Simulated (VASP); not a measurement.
BaYTi2O5, 9 atoms in the cell. Symmetry: Pmmm, No. 47, orthorhombic system. Conventional cell: a = 4.022 Å, b = 4.037 Å, c = 7.770 Å, α = 90.00°, β = 90.00°, γ = 90.00°. Within 3.4 Å of Y (site symmetry mmm) lie 8 O at 2.48 Å and 8 Ti at 3.39 Å. Ba (site symmetry mmm) has 12 O at 2.85 to 3.17 Å and 8 Ti at 3.51 Å and 2 Y at 3.88 Å and 4 Ba at 4.02 to 4.04 Å within 4.1 Å. Ti (site symmetry mm2) has 5 O at 2.05 Å within 2.7 Å. Within 2.7 Å of O (site symmetry mmm) lie 2 Ti at 2.05 Å. Within 2.7 Å of O (site symmetry mm2) lie 2 Ti at 2.05 Å and 2 Y at 2.48 Å. O (site symmetry mm2) has 2 Ti at 2.05 Å and 2 Y at 2.48 Å within 2.7 Å. 

```yaml
Program: VASP 6.6.1
Task: single point
Functional: r2SCAN
Potentials_or_basis: VASP PAW PBE potentials, release 64 (Y_sv, Ba_sv, Ti_sv, O)
Cutoff: 520 eV
k_mesh: 6 × 6 × 4
Occupations: gaussian, width 0.0181 eV
Spin: no spin polarisation
Dipole_correction: no
Further_INCAR_settings: ALGO = Normal; EDIFF = 1e-07; NBANDS = 48
```

Potentials or basis: VASP PAW PBE potentials, release 64 (Y_sv, Ba_sv, Ti_sv, O).

The run is started by

```console
$ cat potpaw_PBE.64/Y_sv/POTCAR potpaw_PBE.64/Ba_sv/POTCAR potpaw_PBE.64/Ti_sv/POTCAR potpaw_PBE.64/O/POTCAR > POTCAR
$ cp INCAR.step1 INCAR
$ mpirun -np 1 vasp_std > vasp.out
$ cp INCAR.step2 INCAR
$ mpirun -np 1 vasp_std > vasp.out
```

Hardware: 1 thread of Intel(R) Xeon(R) Platinum 8559C (Emerald Rapids), with other jobs on the host.

Problem. How long does it take, and how much memory?

Solution. Wall time 12 min on 1 thread of Intel(R) Xeon(R) Platinum 8559C (Emerald Rapids), with other jobs on the host, peak memory 0.45 GiB. Counts: k points 48.
